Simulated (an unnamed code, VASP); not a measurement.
# Two plane-wave programs on Zn

File INCAR:

```
PREC = Accurate
ENCUT = 520
EDIFF = 1E-6
ISMEAR = -1
SIGMA = 0.1
LREAL = False
LASPH = True
NELM = 100
ALGO = Normal
ISIF = 2
LWAVE = False
LCHARG = False
GGA = B5
ALDAX = 1.0
AGGAX = 1.0
AGGAC = 1.0
ALDAC = 0.0
NBANDS = 19
```

The input KPOINTS:

```
Automatic mesh
0
Gamma
  17 17 9
```

The input POSCAR:

```
Zn
1.0
   -2.7019552310      2.3975162416      1.2450402355
    2.3975162416     -2.7019552310      1.2450402355
    2.8350182452      2.8350182452     -1.8026208022
Zn
2
Direct
    0.9856353095      0.0143646905      1.0000000000
    0.7643646905      0.2356353095      0.5000000000
```

Input for the unnamed code:

```yaml
crystal:
  lattice:
    - [-2.701955231, 2.3975162416, 1.2450402355]
    - [2.3975162416, -2.701955231, 1.2450402355]
    - [2.8350182452, 2.8350182452, -1.8026208022]
  atoms:
    - { symbol: Zn, position: [0.9856353095, 0.0143646905, 1.0] }
    - { symbol: Zn, position: [0.7643646905, 0.2356353095, 0.5] }
hamiltonian:
  xc: blyp
  pseudopotentials:
    kind: paw
    paw:
      Zn: "pseudopotentials/Zn.paw"
basis:
  ecutwfc: 420
  fft_grid_basis: typed
kpoints:
  mp_grid: { grid: [17, 17, 9], shift: [0, 0, 0] }
magnetization:
  spin_polarized: false
scf:
  occupations: { method: fermi_dirac, width: 0.1 }
  lower_state_search: "off"
output:
  stress: true
  write_density: true
  write_potential: true
  elf: true
  volumetric_format: npy
```

Alike in both runs: task single point; functional BLYP; k mesh 17 × 17 × 9; occupations fermi-dirac, width 0.1 eV; no spin polarisation.

|  | VASP | unnamed code |
| --- | --- | --- |
| version | VASP 6.6.1 | unnamed code |
| potentials or method | VASP PAW PBE potentials, release 64 (Zn) | plane waves (420 eV) with PAW, scalar-relativistic |
| plane-wave cutoff (eV) | 520 | 420 |
| valence electrons in the cell | 24 | 24 |

The unnamed code gave:

| Quantity | Value |
| --- | --- |
| pressure (GPa) | 6.6 |
| traceless stress, the component that is largest in VASP (GPa) | 2.77 |

Q: Which values does VASP return?

A: Pressure (GPa): 7.0; traceless stress, the component that is largest in VASP (GPa): 2.91.

VASP's potentials were made for PBE, not for BLYP.

Cost of the runs:

|  | unnamed code | VASP |
| --- | --- | --- |
| wall time | 13 s | not given |
| run on | 2 threads | 1 core |
| processor | Intel Xeon Platinum 8488C (Sapphire Rapids) | AMD EPYC 9R45 (Zen 5) |
| launch command | not recorded | `mpirun -np 1 vasp_std > vasp.out` |

Each time is that of a single run on a shared host, so it is rough. A run may also have computed things that aren't shown. The unnamed code was a development build.
